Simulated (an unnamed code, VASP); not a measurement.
**One calculation of CsCl, two programs**

```
CELL_PARAMETERS angstrom
3.96923 0.00000 0.00000
0.00000 3.96923 0.00000
0.00000 0.00000 3.96923
ATOMIC_POSITIONS crystal
Cs 0.00252 0.00252 0.00252
Cl 0.50000 0.50000 0.50000
```

Change from the starting cell: atom 1 moved by [0.01, 0.01, 0.01] A.

Alike in both runs: task single point; functional LDA; k mesh 6 × 6 × 6; non-collinear spin, spin-orbit coupling.

|  | VASP | unnamed code |
| --- | --- | --- |
| version | VASP 6.6.1 | unnamed code |
| potentials or method | VASP PAW LDA potentials, release 64 (Cs_sv, Cl), cutoff 500 eV | all-electron LAPW |
| occupations | gaussian, width 0.01 eV | fixed |

|  | VASP | unnamed code | unnamed code less VASP |
| --- | --- | --- | --- |
| pressure (GPa) | 0.1 | 0.0 | -0.09 |
| rms of the force components (eV/Å) | 0.013 | 0.013 | -0.0003 |
| net moment per atom (μB) | 0.00 | 0.00 | 0.000 |

LDA's correlation is that of Perdew and Zunger in VASP and of Perdew and Wang (1992) in the unnamed code. Atom by atom the forces differ by 0.000 eV/Å (rms over components). The unnamed code ran all-electron here, and VASP with PAW potentials.

Time and hardware:

- unnamed code: 58 s of wall time on 1 thread of an Intel Xeon Platinum 8259CL (Skylake/Cascade Lake), started by `dft run input.yaml --threads 1 --pin off --max-ram 3072MiB --backend cpu --events-out ev --progress --plain --runs-dir out`.

Each time is that of a single run on a host shared with other jobs, which can slow it. A run may also have computed things that aren't shown. The unnamed code was a development build.
